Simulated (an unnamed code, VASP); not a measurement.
**CdS3: VASP beside the unnamed code**

INCAR

```
SYSTEM = CdS3
PREC     = Accurate       ! precision mode
ENCUT    = 500            ! plane-wave cutoff, eV
EDIFF    = 1E-7           ! SCF threshold, eV
ISMEAR   = 0              ! smearing method
SIGMA    = 0.1            ! smearing width, eV
LREAL    = .False.        ! projectors in reciprocal space
LASPH    = .True.         ! aspherical terms in the spheres
NELM     = 120            ! most SCF steps
ALGO     = Normal         ! electronic algorithm
ISIF     = 3              ! what is computed and relaxed
LWAVE    = .False.        ! write WAVECAR
LCHARG   = .False.        ! write CHGCAR
GGA      = PE             ! functional
IBRION   = 2              ! ionic algorithm
NSW      = 90             ! ionic steps
EDIFFG   = -0.04          ! ionic threshold
GGA_COMPAT= .False.      
NELMIN   = 4
```

File KPOINTS:

```
regular mesh
0
Gamma
  4 4 4
  0 0 0
```

POSCAR

```
CdS3
1.0
    0.0000000000      3.8635041000      3.8635041000
    3.8635041000      0.0000000000      3.8635041000
    3.8635041000      3.8635041000      0.0000000000
Cd S
1 3
Direct
    0.5000000000      0.5000000000      0.5000000000
    0.0000000000      0.0000000000      0.0000000000
    0.2500000000      0.2500000000      0.2500000000
    0.7500000000      0.7500000000      0.7500000000
```

Input for the unnamed code:

```yaml
crystal:
  lattice:
    - [0.0, 3.8635041, 3.8635041]
    - [3.8635041, 0.0, 3.8635041]
    - [3.8635041, 3.8635041, 0.0]
  atoms:
    - { symbol: Cd, position: [0.5, 0.5, 0.5] }
    - { symbol: S, position: [0.0, 0.0, 0.0] }
    - { symbol: S, position: [0.25, 0.25, 0.25] }
    - { symbol: S, position: [0.75, 0.75, 0.75] }
basis:
  ecutwfc: 420
kpoints:
  mp_grid: { grid: [4, 4, 4] }
hamiltonian:
  xc: pbe
scf:
  occupations: { method: gaussian, width: 0.1 }
  lower_state_search: "off"
output:
  forces: true
  stress: true
  eigenvalues: true
relax:
  adjacent_minimum: "off"
  f_tol: 0.04
  max_steps: 70
  cell: { stress_tol: 0.4 }
```

Alike in both runs: task relaxation of cell and atoms; functional PBE; k mesh 4 × 4 × 4; occupations gaussian, width 0.1 eV; no spin polarisation.

|  | VASP | unnamed code |
| --- | --- | --- |
| version | VASP 6.6.1 | unnamed code |
| potentials or method | VASP PAW PBE potentials, release 64 (Cd, S), cutoff 500 eV | scalar-relativistic, plane waves, PAW |
| valence electrons in the cell | 30 | 38 |

The unnamed code gave:

```
gap on the k mesh at the Fermi level, each at its own relaxed structure (eV) : none
relaxed volume (Å³/atom)                                                     : 17.94
relaxed cell length with the largest relative difference (Å)                 : 4.665
```

Question: What did VASP give for the same quantities?

Answer: gap on the k mesh at the Fermi level, each at its own relaxed structure (eV): none; relaxed volume (Å³/atom): 18.02; relaxed cell length with the largest relative difference (Å): 4.672.

A gap of «none» marks a metal or a gap that the smearing closes. VASP's potentials hold 30 valence electrons a cell and the unnamed code's 38, so a difference there can come from the potentials and not from the codes.

Noted on VASP's run: the volume moved by over 15 %.

Cost of the runs:

- unnamed code: 13 s of wall time on 1 thread of an Arm Neoverse N1, started by `dft run input.yaml --threads 1 --pin off --max-ram 2560MiB --backend cpu --events-out ev --progress --plain --runs-dir out`.

Each time is that of a single run on a host shared with other jobs, which can slow it. The unnamed code's time covers its whole relaxation, of 5 steps. The unnamed code was a development build.
